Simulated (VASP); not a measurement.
Wanted: the native input for a VASP 6.6.1 run.

| Property | Result |
| --- | --- |
| Task | single point |
| Functional | PBE |
| Potentials or basis | VASP PAW PBE potentials, release 64 (Cu, B) |
| Cutoff | 600 eV |
| k mesh | 6 × 6 × 6 |
| Occupations | gaussian, width 0.1 eV |
| Spin | no spin polarisation |
| Dipole correction | no |
| Further INCAR settings | ALGO = Normal; EDIFF = 1e-06; NBANDS = 14 |

The structure of CuB lies in POSCAR:

```
CuB
1.0
    2.5268572407      0.0000000000      0.0000000000
   -1.2634286203      2.1883225622      0.0000000000
    0.0000000000      0.0000000000      3.2798553835
Cu B
1 1
Direct
    0.6666666667      0.3333333333      0.0000000000
    0.0000000000      0.0000000000      0.5000000000
```

The cell was generated, and may not be a known phase.

The input as run:

INCAR

```
SYSTEM = CuB
PREC = Accurate ; ENCUT = 600
EDIFF = 1E-6 ; ISMEAR = 0
SIGMA = 0.1 ; LREAL = .False.
LASPH = .True. ; NELM = 120
ALGO = Normal ; ISIF = 2
LWAVE = .False. ; LCHARG = .True.
GGA = PE ; LELF = .True.
LVHAR = .True. ; NBANDS = 14
GGA_COMPAT = .False.
```

KPOINTS

```
Automatic mesh
0
Gamma
  6 6 6
  0 0 0
```

Potentials or basis: VASP PAW PBE potentials, release 64 (Cu, B).

Command:

```sh
$ cat potpaw_PBE.64/Cu/POTCAR potpaw_PBE.64/B/POTCAR > POTCAR
$ mpirun -np 1 vasp_std > vasp.out
```

Results of the run:

```
Pressure               : 0.8 GPa
Band gap on the k mesh : zero (bands 7 and 8 overlap by 2.44 eV)
```

Caveat: the k points lie up to 0.48 Å⁻¹ apart, too coarse for converged energies and pressures of a metal.

It took 11 s on 1 thread of Intel Xeon 8481C (shared host), peak memory 0.13 GiB.
